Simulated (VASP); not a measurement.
Write the native input for VASP 6.6.1 that does the following.

```
Task                   : relaxation of cell and atoms
Functional             : PBE
Potentials or basis    : VASP PAW PBE potentials, release 64 (In_d, Ru_sv)
Cutoff                 : 560 eV
k mesh                 : 4 × 4 × 4
Occupations            : gaussian, width 0.2 eV
Spin                   : no spin polarisation
Dipole correction      : no
Further INCAR settings : ALGO = Normal; EDIFF = 1e-07; IBRION = 2; EDIFFG = -0.08; NSW = 36; ISIF = 3
```

The structure of In4Ru lies in POSCAR:

```
In4Ru
1.0
    4.7582849800      0.0000000000      0.0000000000
    0.0000000000      4.7582849800      0.0000000000
    0.0000000000      0.0000000000      4.7582849800
In Ru
4 1
Direct
    0.5000000000      0.5000000000      0.5000000000
    0.0000000000      0.5000000000      0.5000000000
    0.5000000000      0.0000000000      0.5000000000
    0.5000000000      0.5000000000      0.0000000000
    0.0000000000      0.0000000000      0.0000000000
```

The cell was generated, and may not be a known phase.

These files were run (other wordings do the same):

INCAR

```
PREC = Accurate ; ENCUT = 560
EDIFF = 1E-7 ; ISMEAR = 0
SIGMA = 0.2 ; LREAL = F
LASPH = T ; NELM = 120
ALGO = Normal ; ISIF = 3
LWAVE = F ; LCHARG = F
GGA = PE ; IBRION = 2
NSW = 36 ; EDIFFG = -0.08
GGA_COMPAT = F ; NELMIN = 4
```

KPOINTS

```
Automatic mesh
0
Gamma
  4 4 4
```

Potentials or basis: VASP PAW PBE potentials, release 64 (In_d, Ru_sv).

The run is started by

```console
$ cat potpaw_PBE.64/In_d/POTCAR potpaw_PBE.64/Ru_sv/POTCAR > POTCAR
$ mpirun -np 1 vasp_std > vasp.out
```

It gave:

```json
{
 "Relaxed volume": "31.69 Å³/atom",
 "Relaxed cell": "a = 5.411 Å, b = 5.411 Å, c = 5.411 Å, α = 90.00°, β = 90.00°, γ = 90.00°",
 "Space group after relaxing (to 0.1 Å)": "Pm-3m (No. 221)",
 "Energy gained by relaxing": "680.4 meV/atom",
 "Ionic steps": "4",
 "Pressure after relaxing": "-0.2 GPa",
 "Band gap on the k mesh": "zero (bands 34 and 35 overlap by 0.15 eV)"
}
```

Caveat: the volume moved by over 15 % at a fixed basis, so the end points are rough; spin-orbit coupling is left out, which moves the levels of the heavy elements.

Wall time 7 min on 1 thread of Intel(R) Xeon(R) 6975P-C (Granite Rapids), on a shared host, peak memory 0.26 GiB.
